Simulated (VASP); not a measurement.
Set up this calculation in VASP 6.6.1, as the native input.

* Task: single point
* Functional: HSE06
* Potentials or basis: VASP PAW PBE potentials, release 64 (Cd, Te)
* Cutoff: 520 eV
* k mesh: 4 × 4 × 4
* Occupations: gaussian, width 0.01 eV
* Spin: no spin polarisation
* Dipole correction: no
* Grid for exact exchange (PRECFOCK): Normal
* Further INCAR settings: ALGO = Normal; EDIFF = 1e-06; NBANDS = 16
* Share of exact exchange: 0.25
* Screening parameter: 0.2079 1/Å

Crystal: CdTe.

```
Cd Te
1.0
    -0.02187    3.25809    3.25809
     3.25809   -0.02187    3.25809
     3.25809    3.25809   -0.02187
Cd Te
1 1
Direct
  0.99931 0.99931 0.99931
  0.25069 0.25069 0.25069
```

This cell differs from its parent crystal: strain along [111] -1.0%.

These files were run (other wordings do the same):

POSCAR

```
CdTe
1.0
   -0.0218663674      3.2580887484      3.2580887484
    3.2580887484     -0.0218663674      3.2580887484
    3.2580887484      3.2580887484     -0.0218663674
Cd Te
1 1
Direct
   -0.0006879033     -0.0006879033     -0.0006879033
    0.2506879033      0.2506879033      0.2506879033
```

INCAR.step1

```
PREC     = Accurate       # precision mode
ENCUT    = 520            # plane-wave cutoff, eV
EDIFF    = 1E-5           # SCF threshold, eV
ISMEAR   = 0              # smearing method
SIGMA    = 0.01           # smearing width, eV
LREAL    = F              # projectors in reciprocal space
LASPH    = T              # aspherical terms in the spheres
NELM     = 80             # most SCF steps
ALGO     = Normal         # electronic algorithm
ISIF     = 2              # what is computed and relaxed
LWAVE    = T              # write WAVECAR
LCHARG   = F              # write CHGCAR
NBANDS   = 16             # bands
GGA      = PE             # functional
```

INCAR.step2

```
PREC     = Accurate       # precision mode
ENCUT    = 520            # plane-wave cutoff, eV
EDIFF    = 1E-6           # SCF threshold, eV
ISMEAR   = 0              # smearing method
SIGMA    = 0.01           # smearing width, eV
LREAL    = F              # projectors in reciprocal space
LASPH    = T              # aspherical terms in the spheres
NELM     = 80             # most SCF steps
ALGO     = Normal         # electronic algorithm
ISIF     = 2              # what is computed and relaxed
LWAVE    = F              # write WAVECAR
LCHARG   = F              # write CHGCAR
GGA      = PE             # functional
LHFCALC  = T              # exact exchange
HFSCREEN = 0.2079         # screening, 1/A
PRECFOCK = Normal       
NBANDS   = 16             # bands
ISTART   = 1
```

KPOINTS

```
regular mesh
0
Gamma
  4 4 4
```

Potentials or basis: VASP PAW PBE potentials, release 64 (Cd, Te).

Command:

```console
$ cat potpaw_PBE.64/Cd/POTCAR potpaw_PBE.64/Te/POTCAR > POTCAR
$ cp INCAR.step1 INCAR
$ mpirun -np 1 vasp_std > vasp.out
$ cp INCAR.step2 INCAR
$ mpirun -np 1 vasp_std > vasp.out
```

Results of the run:

| Item | Value |
| --- | --- |
| Pressure | 0.6 GPa |
| Band gap on the k mesh | 1.44 eV |

Caveat: the cell differs from its parent crystal (strain along [111] -1.0%); the PAW data sets were made with another functional, which shifts forces and pressure a little; spin-orbit coupling is left out, which moves the levels of the heavy elements.

Run time: 22 min on 1 thread of Intel(R) Xeon(R) Platinum 8259CL CPU @ 2.50GHz (Skylake/Cascade Lake), with other jobs on the host, peak memory 0.32 GiB.
